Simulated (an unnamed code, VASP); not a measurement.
**Al3Cu2 in VASP and in the unnamed code**

```
CELL_PARAMETERS angstrom
4.19767 0.00000 0.00000
-2.09883 3.63529 0.00000
0.00000 0.00000 4.58634
ATOMIC_POSITIONS crystal
Al 0.00000 0.00000 0.00000
Al 0.33333 0.66667 0.35089
Al 0.66667 0.33333 0.64911
Cu 0.33333 0.66667 0.84159
Cu 0.66667 0.33333 0.15841
```

Change from the starting cell: mode 4 frozen in at +0.000 Å, strain +e along z and -e/2 along x and y -0.0700.

Alike in both runs: task single point; functional LDA; k mesh 12 × 12 × 8; occupations gaussian, width 0.15 eV; no spin polarisation.

|  | VASP | unnamed code |
| --- | --- | --- |
| version | VASP 6.6.1 | unnamed code |
| potentials or method | VASP PAW LDA potentials, release 64 (Al, Cu) | scalar-relativistic, plane waves, PAW |
| plane-wave cutoff (eV) | 520 | 520 |
| valence electrons in the cell | 31 | 47 |

|  | VASP | unnamed code | unnamed code less VASP |
| --- | --- | --- | --- |
| gap on the k mesh at the Fermi level (eV) | none | none | - |
| pressure (GPa) | 4.1 | 3.3 | -0.77 |
| traceless stress, the component that is largest in VASP (GPa) | 17.04 | 16.93 | -0.107 |
| rms of the force components (eV/Å) | 0.203 | 0.205 | +0.0019 |

The unnamed code warns that its potentials were made for another functional, while VASP's fit it. LDA's correlation is that of Perdew and Zunger in VASP and of Perdew and Wang (1992) in the unnamed code. Atom by atom the forces differ by 0.002 eV/Å (rms over components). A gap of «none» marks a metal or a gap that the smearing closes. VASP's potentials hold 31 valence electrons a cell and the unnamed code's 47, so a difference there can come from the potentials and not from the codes.

Time and hardware:

|  | VASP | unnamed code |
| --- | --- | --- |
| wall time | not given | 8 s |
| run on | 1 core | 4 threads |
| processor | Intel Xeon 6975P-C (Granite Rapids) | AMD EPYC 7R43 (Zen 3) |
| launch command | `mpirun -np 1 vasp_std > vasp.out` | `dft run input.yaml --threads 4 --pin off --max-ram 8192MiB --backend cpu --events-out ev --progress --plain --runs-dir out` |

Each run was timed once on a host shared with other jobs, which can slow it. A time includes anything else that the run computed. The unnamed code was a development build. These times show the scale of the cost.
